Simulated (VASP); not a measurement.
Write the native input for VASP 6.6.1 that does the following.

* Task: single point
* Functional: PBEsol
* Potentials or basis: VASP PAW PBE potentials, release 64 (Si)
* Cutoff: 520 eV
* k mesh: 10 × 10 × 10
* Occupations: gaussian, width 0.15 eV
* Spin: no spin polarisation
* Dipole correction: no
* Further INCAR settings: ALGO = Normal; EDIFF = 1e-06; NBANDS = 26

The structure of Si lies in POSCAR:

```
Si
1.0
   -3.4962049428      3.4962049428      3.1745540881
    3.4962049428     -3.4962049428      3.1745540881
    3.4962049428      3.4962049428     -3.1745540881
Si
8
Direct
    0.2047947401      0.2047947401      0.2047947401
    0.5000000000      0.0000000000      0.2952052599
    0.2952052599      0.5000000000      0.0000000000
    0.0000000000      0.2952052599      0.5000000000
    0.7952052599      0.7952052599      0.7952052599
    0.5000000000      0.0000000000      0.7047947401
    0.7047947401      0.5000000000      0.0000000000
    0.0000000000      0.7047947401      0.5000000000
```

One way to write it, as run:

INCAR

```
SYSTEM = Si
PREC = Accurate
ENCUT = 520
EDIFF = 1E-6
ISMEAR = 0
SIGMA = 0.15
LREAL = .FALSE.
LASPH = .TRUE.
NELM = 80
ALGO = Normal
ISIF = 2
LWAVE = .FALSE.
LCHARG = .FALSE.
GGA = PS
NBANDS = 26
```

KPOINTS

```
Automatic mesh
0
G
  10 10 10
  0 0 0
```

Potentials or basis: VASP PAW PBE potentials, release 64 (Si).

Run with:

```bash
$ cat potpaw_PBE.64/Si/POTCAR > POTCAR
$ mpirun -np 1 vasp_std > vasp.out
```

It gave:

The pressure is -6.2 GPa, the largest force is 0.517 eV/Å and the band gap on the k mesh is zero (bands 16 and 17 overlap by 0.25 eV).

Caveat: the stress differs along the axes, from -10 to 1 GPa; semilocal functionals underestimate gaps, and a narrow one can read as zero; the PAW data sets were made with another functional, which shifts forces and pressure a little.

Run time: 8.9 min on 1 thread of Intel(R) Xeon(R) Platinum 8488C (Sapphire Rapids), on a shared host, peak memory 0.62 GiB.
